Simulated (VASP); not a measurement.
A run of VASP 6.6.1 is set up as follows.

File INCAR:

```
SYSTEM = Pt
ALGO = Fast
EDIFF = 1E-6
ENCUT = 520
GGA = PE
ISIF = 2
ISMEAR = 0
LASPH = .True.
LCHARG = .False.
LREAL = .False.
LWAVE = .False.
NBANDS = 11
NELM = 80
PREC = Accurate
SIGMA = 0.15
```

Contents of KPOINTS:

```
k-points
0
Gamma
  20 20 20
  0 0 0
```

File POSCAR:

```
Pt
1.0
   -0.0992482356      1.9948895351      1.9948895351
    1.9948895351     -0.0992482356      1.9948895351
    1.9948895351      1.9948895351     -0.0992482356
Pt
1
Direct
    0.0000000000      0.0000000000      0.0000000000
```

Potentials or basis: VASP PAW PBE potentials, release 64 (Pt).

Run with:

```bash
$ cat potpaw_PBE.64/Pt/POTCAR > POTCAR
$ mpirun -np 1 vasp_std > vasp.out
```

(1) Estimate the band gap on the k mesh.

(2) Estimate the pressure.

## Answers

(1) zero (bands 5 and 6 overlap by 2.10 eV).

(2) -16.2 GPa.

Caveat: the cell stands under tension; spin-orbit coupling is left out, which moves the levels of the heavy elements.

Run time: the PBE single point behind this took 83 s (wall time) on one MPI rank of Intel Xeon Platinum 8259CL (Skylake/Cascade Lake). The host was shared, so the time is rough.
